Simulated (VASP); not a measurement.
# WS2 in VASP: notebook

The runs below take WS2 through single point, with PBE+D3(BJ).

All numbers are computed with VASP 6.6.1; they aren't measurements. Logs are shortened: lines on timing, memory, paths and dates and some standing lists are left out, and cuts for length are marked.

### 1 The cell of the first run

The cell holds a slab with vacuum, 6 atoms: a = 3.160 Å, b = 3.160 Å, c = 23.804 Å, α = 90.00°, β = 90.00°, γ = 120.00°.

### 2 Single point, PBE+D3(BJ) (layers slid over each other)

Input file INCAR:

```
SYSTEM = WS2
  PREC = Accurate
  ENCUT = 400
  EDIFF = 1E-6
  ISMEAR = 0
  SIGMA = 0.05
  LREAL = .FALSE.
  LASPH = .TRUE.
  NELM = 120
  ALGO = Normal
  ISIF = 2
  LWAVE = .FALSE.
  LCHARG = .FALSE.
  LDIPOL = .TRUE.
  IDIPOL = 3
  DIPOL = 0.5 0.5 0.383
  GGA = PE
  IVDW = 12
  NBANDS = 35
  GGA_COMPAT = .FALSE.
  NELMDL = -8
```

Input file KPOINTS:

```
Automatic mesh
0
G
  9 9 1
  0 0 0
```

Input file POSCAR:

```
WS2
1.0
    3.1595986028      0.0000000000      0.0000000000
   -1.5797993014      2.7362926558      0.0000000000
    0.0000000000      0.0000000000     23.8037659620
W S
2 4
Direct
    0.0000000000      0.0000000000      0.2552512699
    1.3333333333      0.6666666667      0.5111722444
    0.3333333333      0.6666666667      0.3214568230
    0.3333333333      0.6666666667      0.1890457168
    1.0000000000      0.0000000000      0.5773777974
    1.0000000000      0.0000000000      0.4449666913
```

Potentials or basis: VASP PAW PBE potentials, release 64 (W_sv, S).

Launch:

```sh
cat potpaw_PBE.64/W_sv/POTCAR potpaw_PBE.64/S/POTCAR > POTCAR
mpirun -np 1 vasp_std > vasp.out
```

OUTCAR:

```text
SYSTEM = WS2
   PREC = Accurate
   ENCUT = 400
   EDIFF = 1E-6
   ISMEAR = 0
   LREAL = .FALSE.
   LASPH = .TRUE.
   NELM = 120
   ISIF = 2
   GGA = PE
   IVDW = 12
   NELMDL = -8
 IVDW          = 12

 ion  position               nearest neighbor table
   1  0.000  0.000  0.255-   3 2.41   4 2.41   3 2.41   4 2.41   3 2.41   4 2.41
   2  0.333  0.667  0.511-   5 2.41   5 2.41   5 2.41   6 2.41   6 2.41   6 2.41
   3  0.333  0.667  0.321-   1 2.41   1 2.41   1 2.41
   4  0.333  0.667  0.189-   1 2.41   1 2.41   1 2.41
   5  0.000  0.000  0.577-   2 2.41   2 2.41   2 2.41
   6  0.000  0.000  0.445-   2 2.41   2 2.41   2 2.41

  LATTYP: Found a hexagonal cell.
 ALAT       =     3.1595986028
 C/A-ratio  =     7.5337943057

  Lattice vectors:

 A1 = (   3.1595986028,   0.0000000000,   0.0000000000)
 A2 = (  -1.5797993014,   2.7362926558,   0.0000000000)
 A3 = (   0.0000000000,   0.0000000000,  23.8037659620)

Analysis of symmetry for initial positions (statically):
=====================================================================
 Subroutine PRICEL returns:
 Original cell was already a primitive cell.

 Routine SETGRP: Setting up the symmetry group for a
 hexagonal supercell.

 Subroutine GETGRP returns: Found 12 space group operations
 (whereof  6 operations were pure point group operations)
 out of a pool of 24 trial point group operations.

The static configuration has the point symmetry C_3v.
 The point group associated with its full space group is D_3d.

Analysis of symmetry for dynamics (positions and initial velocities):
=====================================================================
 Subroutine PRICEL returns:
 Original cell was already a primitive cell.

 Routine SETGRP: Setting up the symmetry group for a
 hexagonal supercell.

 Subroutine GETGRP returns: Found 12 space group operations
 (whereof  6 operations were pure point group operations)
 out of a pool of 24 trial point group operations.

The dynamic configuration has the point symmetry C_3v.
 The point group associated with its full space group is D_3d.

 Subroutine INISYM returns: Found 12 space group operations
 (whereof  6 operations are pure point group operations),
 and found     1 'primitive' translations

----------------------------------------------------------------------------------------

                                     Primitive cell

  volume of cell :     205.7975

  direct lattice vectors                    reciprocal lattice vectors
     3.159598603  0.000000000  0.000000000     0.316495899  0.182728992  0.000000000
    -1.579799301  2.736292656  0.000000000     0.000000000  0.365457985  0.000000000
     0.000000000  0.000000000 23.803765962     0.000000000  0.000000000  0.042010159

  length of vectors
     3.159598603  3.159598603 23.803765962     0.365457985  0.365457985  0.042010159

  position of ions in fractional coordinates (direct lattice)
     0.000000000  0.000000000  0.255251270
     0.333333333  0.666666667  0.511172244
     0.333333333  0.666666667  0.321456823
     0.333333333  0.666666667  0.189045717
     0.000000000  0.000000000  0.577377797
     0.000000000  0.000000000  0.444966691

  ion indices of the primitive-cell ions
   primitive index   ion index
                 1           1
                 2           2
                 3           3
                 4           4
                 5           5
                 6           6

----------------------------------------------------------------------------------------

 KPOINTS: Automatic mesh

Automatic generation of k-mesh.
 Grid dimensions read from file:
 generate k-points for:    9    9    1

 Generating k-lattice:

  Cartesian coordinates                     Fractional coordinates (reciprocal lattice)
     0.035166211  0.020303221  0.000000000     0.111111111 -0.000000000  0.000000000
     0.000000000  0.040606443  0.000000000     0.000000000  0.111111111  0.000000000
     0.000000000  0.000000000  0.042010159     0.000000000  0.000000000  1.000000000

  Length of vectors
     0.040606443  0.040606443  0.042010159

  Shift w.r.t. Gamma in fractional coordinates (k-lattice)
     0.000000000  0.000000000  0.000000000

 Subroutine IBZKPT returns following result:
 ===========================================

 Found     12 irreducible k-points:

 Following reciprocal coordinates:
            Coordinates               Weight
  0.000000  0.000000  0.000000      1.000000
  0.111111  0.000000  0.000000      6.000000
  0.222222  0.000000  0.000000      6.000000
  0.333333  0.000000  0.000000      6.000000
  0.444444  0.000000  0.000000      6.000000
  0.111111  0.111111  0.000000      6.000000
  0.222222  0.111111  0.000000     12.000000
  0.333333  0.111111  0.000000     12.000000
  0.444444  0.111111  0.000000      6.000000
  0.222222  0.222222  0.000000      6.000000
  0.333333  0.222222  0.000000     12.000000
  0.333333  0.333333  0.000000      2.000000
   k-points           NKPTS =     12   k-points in BZ     NKDIM =     12   number of bands    NBANDS=     35
   number of dos      NEDOS =    301   number of ions     NIONS =      6
   total plane-waves  NPLWV =  92160
   dimension x,y,z NGX =    24 NGY =   24 NGZ =  160
   dimension x,y,z NGXF=    48 NGYF=   48 NGZF=  320
   ions per type =               2   4
   NGX,Y,Z   is equivalent  to a cutoff of  12.63, 12.63, 11.17 a.u.
   NGXF,Y,Z  is equivalent  to a cutoff of  25.26, 25.26, 22.35 a.u.
 SYSTEM =  WS2
   PREC   = accura    normal or accurate (medium, high low for compatibility)
   ISTART =      0    job   : 0-new  1-cont  2-samecut
   ICHARG =      2    charge: 1-file 2-atom 10-const
   ISPIN  =      1    spin polarized calculation?
   LNONCOLLINEAR =      F non collinear calculations
   LSORBIT =      F    spin-orbit coupling
   LASPH  =      T    aspherical Exc in radial PAW
   ENCUT  =  400.0 eV  29.40 Ry    5.42 a.u.   5.15  5.15 38.82*2*pi/ulx,y,z
   NELM   =    120;   NELMIN=  2; NELMDL= -8     # of ELM steps
   EDIFF  = 0.1E-05   stopping-criterion for ELM
   LREAL  =      F    real-space projection
   EDIFFG = 0.1E-04   stopping-criterion for IOM
   NSW    =      0    number of steps for IOM
   IBRION =     -1    ionic relax: 0-MD 1-quasi-New 2-CG
   NFREE  =      0    steps in history (QN), initial steepest desc. (CG)
   ISIF   =      2    stress and relaxation
   ISYM   =      2    0-nonsym 1-usesym 2-fastsym
   POTIM  = 0.5000    time-step for ionic-motion
   TEBEG  =    0.0;   TEEND  =   0.0 temperature during run
   PSTRESS=    0.0 pullay stress
   NELECT =      52.0000    total number of electrons
   NUPDOWN=      -1.0000    fix difference up-down
   EMIN   =  10.00;   EMAX   =-10.00  energy-range for DOS
   EFERMI =   0.00;   METHOD = LEGACY
   ISMEAR =     0;   SIGMA  =   0.05  broadening in eV -4-tet -1-fermi 0-gaus
   EFERMI_NEDOS =   21; number of points for ismear=-14 and -15
   IALGO  =     38    algorithm
   IMIX   =      4    mixing-type and parameters
     AMIX     =   0.40;   BMIX     =  1.00
     AMIX_MAG =   1.60;   BMIX_MAG =  1.00
  volume/ion in A,a.u.               =      34.30       231.47
  Fermi-wavevector in a.u.,A,eV,Ry     =   1.034974  1.955816 14.574155  1.071170
  Thomas-Fermi vector in A             =   2.169294
   LORBIT       =      0    0 simple, 1 ext, 2 COOP (PROOUT), +10 PAW based schemes
   GGA     = PE    functional components
   LHFCALC =     F    Hartree Fock is set to
   AEXX    =    0.0000 exact exchange contribution
   IVDW    =    12    specifies the selected vdW correction
   LEPSILON=     F    determine dielectric tensor
   LRPA    =     F    only Hartree local field effects (RPA)
 non-spin polarized calculation
 Gauss-broadening in eV      SIGMA  =   0.05
  energy-cutoff  :      400.00
  volume of cell :      205.80
 maximum number of plane-waves:      3765
 NGX is ok and might be reduce to    24
   NGX = 11   NGY = 11   NGZ = 77

 dipolmoment           0.000000      0.000000      0.000087 electrons x Angstroem

 number of electron      51.9999996 magnetization

 dipolmoment           0.000000      0.000000     -0.000003 electrons x Angstroem

 Free energy of the ion-electron system (eV)
  ---------------------------------------------------
  ext. energy  EPLUGINS =         0.00000000
  ---------------------------------------------------
  free energy    TOTEN  =       -47.26694229 eV

  energy without entropy =      -47.26694229  energy(sigma->0) =      -47.26694229

 E-fermi :   1.5599     XC(G=0):  -6.0920

 val. band max:        1.2136175508   @ k =   0.0000   0.0000   0.0000
 cond. band min:       2.6814121871   @ k =   0.2222   0.1111   0.0000
 fundamental gap:      1.4677946363
 Fermi energy:         1.5598751846

 k-point     1 :       0.0000    0.0000    0.0000
  band No.  band energies     occupation
      1     -73.1927      2.00000
      2     -73.1927      2.00000
      3     -37.4436      2.00000
      4     -37.4435      2.00000
      5     -37.2701      2.00000
      6     -37.2701      2.00000
[... 27 lines left out ...]
     34       3.9224      0.00000
     35       5.8797      0.00000

 k-point     2 :       0.1111    0.0000    0.0000
  band No.  band energies     occupation
      1     -73.1905      2.00000
      2     -73.1905      2.00000
      3     -37.4359      2.00000
      4     -37.4358      2.00000
      5     -37.3129      2.00000
      6     -37.3128      2.00000
[... 27 lines left out ...]
     34       4.1249      0.00000
     35       6.2358      0.00000

 k-point     3 :       0.2222    0.0000    0.0000
  band No.  band energies     occupation
      1     -73.1850      2.00000
      2     -73.1850      2.00000
      3     -37.4198      2.00000
      4     -37.4198      2.00000
      5     -37.4163      2.00000
      6     -37.4163      2.00000
[... 27 lines left out ...]
     34       4.8543      0.00000
     35       6.9466      0.00000

 k-point     4 :       0.3333    0.0000    0.0000
  band No.  band energies     occupation
      1     -73.1788      2.00000
      2     -73.1787      2.00000
      3     -37.5391      2.00000
      4     -37.5391      2.00000
      5     -37.3940      2.00000
      6     -37.3940      2.00000
[... 27 lines left out ...]
     34       5.4127      0.00000
     35       7.2940      0.00000

 k-point     5 :       0.4444    0.0000    0.0000
  band No.  band energies     occupation
      1     -73.1747      2.00000
      2     -73.1747      2.00000
      3     -37.6157      2.00000
      4     -37.6156      2.00000
      5     -37.3794      2.00000
      6     -37.3793      2.00000
[... 27 lines left out ...]
     34       5.6596      0.00000
     35       6.0914      0.00000

 k-point     6 :       0.1111    0.1111    0.0000
  band No.  band energies     occupation
      1     -73.1867      2.00000
      2     -73.1867      2.00000
      3     -37.4222      2.00000
      4     -37.4222      2.00000
      5     -37.3839      2.00000
      6     -37.3839      2.00000
[... 27 lines left out ...]
     34       4.7916      0.00000
     35       6.7403      0.00000

 k-point     7 :       0.2222    0.1111    0.0000
  band No.  band energies     occupation
      1     -73.1808      2.00000
      2     -73.1808      2.00000
      3     -37.4882      2.00000
      4     -37.4881      2.00000
      5     -37.4013      2.00000
      6     -37.4013      2.00000
[... 27 lines left out ...]
     34       5.5100      0.00000
     35       7.6160      0.00000

 k-point     8 :       0.3333    0.1111    0.0000
  band No.  band energies     occupation
      1     -73.1756      2.00000
      2     -73.1756      2.00000
      3     -37.5779      2.00000
      4     -37.5778      2.00000
      5     -37.3828      2.00000
      6     -37.3828      2.00000
[... 27 lines left out ...]
     34       5.7219      0.00000
     35       7.0076      0.00000

 k-point     9 :       0.4444    0.1111    0.0000
  band No.  band energies     occupation
      1     -73.1736      2.00000
      2     -73.1736      2.00000
      3     -37.6129      2.00000
      4     -37.6129      2.00000
      5     -37.3807      2.00000
      6     -37.3807      2.00000
[... 27 lines left out ...]
     34       5.4889      0.00000
     35       6.2782      0.00000

 k-point    10 :       0.2222    0.2222    0.0000
  band No.  band energies     occupation
      1     -73.1760      2.00000
      2     -73.1760      2.00000
      3     -37.5457      2.00000
      4     -37.5457      2.00000
      5     -37.3924      2.00000
      6     -37.3924      2.00000
[... 27 lines left out ...]
     34       6.0288      0.00000
     35       7.8729      0.00000

 k-point    11 :       0.3333    0.2222    0.0000
  band No.  band energies     occupation
      1     -73.1729      2.00000
      2     -73.1729      2.00000
      3     -37.5732      2.00000
      4     -37.5732      2.00000
      5     -37.4385      2.00000
      6     -37.4385      2.00000
[... 27 lines left out ...]
     34       6.1949      0.00000
     35       7.0931      0.00000

 k-point    12 :       0.3333    0.3333    0.0000
  band No.  band energies     occupation
      1     -73.1718      2.00000
      2     -73.1718      2.00000
      3     -37.5361      2.00000
      4     -37.5361      2.00000
      5     -37.5017      2.00000
      6     -37.5017      2.00000
[... 27 lines left out ...]
     34       6.3840      0.00000
     35       7.5541      0.00000

------------------------ aborting loop because EDIFF is reached ----------------------------------------

 vacuum level on the upper side and lower side of the slab       (xc-potential included)        -0.154        -0.155

 Edisp (eV)   -2.21438

 E8    (eV) :    -0.9617

  FORCE on cell =-STRESS in cart. coord.  units (eV):
  Direction    XX          YY          ZZ          XY          YZ          ZX
  --------------------------------------------------------------------------------------
  -------------------------------------------------------------------------------------
  Total      -0.25614    -0.25614    -0.21840    -0.00000    -0.00000     0.00000
  in kB      -1.99413    -1.99413    -1.70028    -0.00000    -0.00000     0.00000
  external pressure =       -1.90 kB  Pullay stress =        0.00 kB

 VOLUME and BASIS-vectors are now :
 -----------------------------------------------------------------------------
  energy-cutoff  :      400.00
  volume of cell :      205.80
      direct lattice vectors                 reciprocal lattice vectors
     3.159598603  0.000000000  0.000000000     0.316495899  0.182728992  0.000000000
    -1.579799301  2.736292656  0.000000000     0.000000000  0.365457985  0.000000000
     0.000000000  0.000000000 23.803765962     0.000000000  0.000000000  0.042010159

 POSITION                                       TOTAL-FORCE (eV/Angst)
 -----------------------------------------------------------------------------------
      0.00000      0.00000      6.07594         0.000000      0.000000      0.029753
     -0.00000      1.82420     12.16782        -0.000000     -0.000000     -0.029753
     -0.00000      1.82420      7.65188         0.000000     -0.000000     -0.036497
     -0.00000      1.82420      4.50000         0.000000      0.000000      0.007535
      0.00000      0.00000     13.74377         0.000000     -0.000000     -0.007535
      0.00000      0.00000     10.59188        -0.000000      0.000000      0.036497
 -----------------------------------------------------------------------------------
    total drift:                                0.000000     -0.000000     -0.000243

  FREE ENERGIE OF THE ION-ELECTRON SYSTEM (eV)
  ---------------------------------------------------
  free  energy   TOTEN  =       -49.4813245577 eV

  energy  without entropy=      -49.4813245577  energy(sigma->0) =      -49.48132456

 vacuum level on the upper side and lower side of the slab         6.350         6.349
```

It took 88 s on 1 thread of Intel Xeon 8481C, shared host; peak memory 0.31 GiB.

Results:

```yaml
Free_energy: -49.4813 eV
Largest_force: 0.036 eV/Å
Band_gap_on_the_k_mesh: 1.47 eV (least direct gap 1.87 eV)
Dispersion_energy_per_atom: -0.369 eV
```

Forces on the atoms (eV/Å):
```
W    0.000  0.000  0.030
W    0.000  0.000 -0.030
S    0.000  0.000 -0.036
S    0.000  0.000  0.008
S    0.000  0.000 -0.008
S    0.000  0.000  0.036
```

Caveat: the cell differs from its parent crystal (layers slid over each other); spin-orbit coupling is left out, which moves the levels of the heavy elements.

### 3 Single point, PBE+D3(BJ)

Input file INCAR:

```
PREC = Accurate
ENCUT = 400
EDIFF = 1E-6
ISMEAR = 0
SIGMA = 0.05
LREAL = False
LASPH = True
NELM = 120
ALGO = Normal
ISIF = 2
LWAVE = False
LCHARG = False
LDIPOL = True
IDIPOL = 3
DIPOL = 0.5 0.5 0.394
GGA = PE
IVDW = 12
NBANDS = 35
GGA_COMPAT = False
NELMDL = -8
```

Input file KPOINTS:

```
Automatic mesh
0
Gamma
  9 9 1
```

Input file POSCAR:

```
WS2
1.0
    3.1595986028      0.0000000000      0.0000000000
   -1.5797993014      2.7362926558      0.0000000000
    0.0000000000      0.0000000000     23.8037659620
W S
2 4
Direct
    0.0000000000      0.0000000000      0.2552512699
    0.6666666667      1.3333333333      0.5330175272
    0.3333333333      0.6666666667      0.3214568230
    0.3333333333      0.6666666667      0.1890457168
    0.3333333333      0.6666666667      0.5992230803
    0.3333333333      0.6666666667      0.4668119742
```

Potentials or basis: VASP PAW PBE potentials, release 64 (W_sv, S).

Launch:

```sh
cat potpaw_PBE.64/W_sv/POTCAR potpaw_PBE.64/S/POTCAR > POTCAR
mpirun -np 1 vasp_std > vasp.out
```

It took 1.8 min on 1 thread of Intel Xeon (Emerald Rapids), shared host; peak memory 0.31 GiB.

The run converged. Its results:

```yaml
Free_energy: -49.3933 eV
Largest_force: 0.043 eV/Å
Band_gap_on_the_k_mesh: 1.72 eV (least direct gap 1.92 eV)
Dispersion_energy_per_atom: -0.352 eV
```

Forces on the atoms (eV/Å):
```
W    0.000  0.000  0.028
W    0.000  0.000 -0.028
S    0.000  0.000 -0.043
S    0.000  0.000  0.000
S    0.000  0.000  0.000
S    0.000  0.000  0.043
```

Levels at points of the mesh, in eV from the valence-band top:
| k point | band 23 | band 24 | band 25 | band 26 | band 27 | band 28 | band 29 | band 30 |
| --- | --- | --- | --- | --- | --- | --- | --- | --- |
| (0.00, 0.00, 0.00) | -1.77 | -1.77 | -0.53 | 0.00 | 2.70 | 2.70 | 2.74 | 2.74 |

Caveat: spin-orbit coupling is left out, which moves the levels of the heavy elements.
